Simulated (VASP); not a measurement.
Write the native input for VASP 6.6.1 that does the following.

- Task: single point
- Functional: PBE
- Dispersion: D3(BJ)
- Potentials or basis: VASP PAW PBE potentials, release 64 (Al, Si)
- Cutoff: 400 eV
- k mesh: 14 × 14 × 1
- Occupations: gaussian, width 0.1 eV
- Spin: no spin polarisation
- Dipole correction: yes
- Further INCAR settings: ALGO = Normal; EDIFF = 1e-06; NBANDS = 14; NELMDL = -8

The structure of Al3Si lies in POSCAR:

```
Al3Si
1.0
    2.8567582919      0.0000000000      0.0000000000
    0.0000000000      2.8567582919      0.0000000000
    0.0000000000      0.0000000000     19.6746954090
Al Si
3 1
Direct
    0.5000000000      0.5000000000      0.2033068323
    0.0000000000      0.0000000000      0.3092728581
    0.5000000000      0.5000000000      0.4154928571
    0.5000000000      0.6666666667      0.5395008951
```

The input as run:

INCAR

```
SYSTEM = Al3Si
PREC     = Accurate       ! precision mode
ENCUT    = 400            ! plane-wave cutoff, eV
EDIFF    = 1E-6           ! SCF threshold, eV
ISMEAR   = 0              ! smearing method
SIGMA    = 0.1            ! smearing width, eV
LREAL    = .FALSE.        ! projectors in reciprocal space
LASPH    = .TRUE.         ! aspherical terms in the spheres
NELM     = 120            ! most SCF steps
ALGO     = Normal         ! electronic algorithm
ISIF     = 2              ! what is computed and relaxed
LWAVE    = .FALSE.        ! write WAVECAR
LCHARG   = .FALSE.        ! write CHGCAR
LDIPOL   = .TRUE.       
IDIPOL   = 3            
DIPOL    = 0.5 0.5 0.367
GGA      = PE             ! functional
IVDW     = 12             ! dispersion correction
NBANDS   = 14             ! bands
GGA_COMPAT= .FALSE.      
NELMDL   = -8
```

KPOINTS

```
Automatic mesh
0
G
  14 14 1
  0 0 0
```

Potentials or basis: VASP PAW PBE potentials, release 64 (Al, Si).

Launch:

```sh
$ cat potpaw_PBE.64/Al/POTCAR potpaw_PBE.64/Si/POTCAR > POTCAR
$ mpirun -np 1 vasp_std > vasp.out
```

Results of the run:

```json
{
  "Largest force": "0.371 eV/Å",
  "Band gap on the k mesh": "zero (an odd number of electrons rules out a gap without spin polarisation)",
  "Dispersion energy per atom": "-0.260 eV"
}
```

Caveat: three body term missing.

Wall time 6 min on 1 thread of AMD EPYC 7571, with other jobs on the host, peak memory 0.23 GiB.
